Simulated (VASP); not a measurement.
Set up this calculation in VASP 6.6.1, as the native input.

| Quantity | Value |
| --- | --- |
| Task | single point |
| Functional | PBE |
| Potentials or basis | VASP PAW PBE potentials, release 64 (Mg, Zr_sv, H) |
| Cutoff | 600 eV |
| k mesh | 6 × 6 × 4 |
| Occupations | gaussian, width 0.1 eV |
| Spin | no spin polarisation |
| Dipole correction | no |
| Further INCAR settings | ALGO = Normal; EDIFF = 1e-06; NBANDS = 18 |

The structure of MgZrH4 lies in POSCAR:

```
MgZrH4
1.0
    3.3534264487      0.0000000000      0.0000000000
   -1.6767132244      2.9041524943      0.0000000000
    0.0000000000      0.0000000000      5.9650371004
Mg Zr H
1 1 4
Direct
    0.6666666667      0.3333333333      0.2626487346
    0.3333333333      0.6666666667      0.7467745416
    0.6666666667      0.3333333333      0.5926950102
    0.0000000000      0.0000000000      0.7775216248
    0.3333333333      0.6666666667      0.3977738697
    0.6666666667      0.3333333333      0.9191202792
```

The cell was generated, and may not be a known phase.

These files were run (other wordings do the same):

INCAR

```
PREC = Accurate
ENCUT = 600
EDIFF = 1E-6
ISMEAR = 0
SIGMA = 0.1
LREAL = False
LASPH = True
NELM = 120
ALGO = Normal
ISIF = 2
LWAVE = False
LCHARG = False
GGA = PE
NBANDS = 18
GGA_COMPAT = False
```

KPOINTS

```
regular mesh
0
Gamma
  6 6 4
```

Potentials or basis: VASP PAW PBE potentials, release 64 (Mg, Zr_sv, H).

Run with:

```bash
$ cat potpaw_PBE.64/Mg/POTCAR potpaw_PBE.64/Zr_sv/POTCAR potpaw_PBE.64/H/POTCAR > POTCAR
$ mpirun -np 1 vasp_std > vasp.out
```

Results of the run:

```yaml
Pressure: -0.5 GPa
Largest_force: 0.143 eV/Å
Band_gap_on_the_k_mesh: zero (bands 9 and 10 overlap by 0.71 eV)
```

Caveat: the k points lie up to 0.36 Å⁻¹ apart, too coarse for converged energies and pressures of a metal.

Run time: 25 s on 1 thread of Intel Xeon 8481C, with other jobs on the host, peak memory 0.2 GiB.
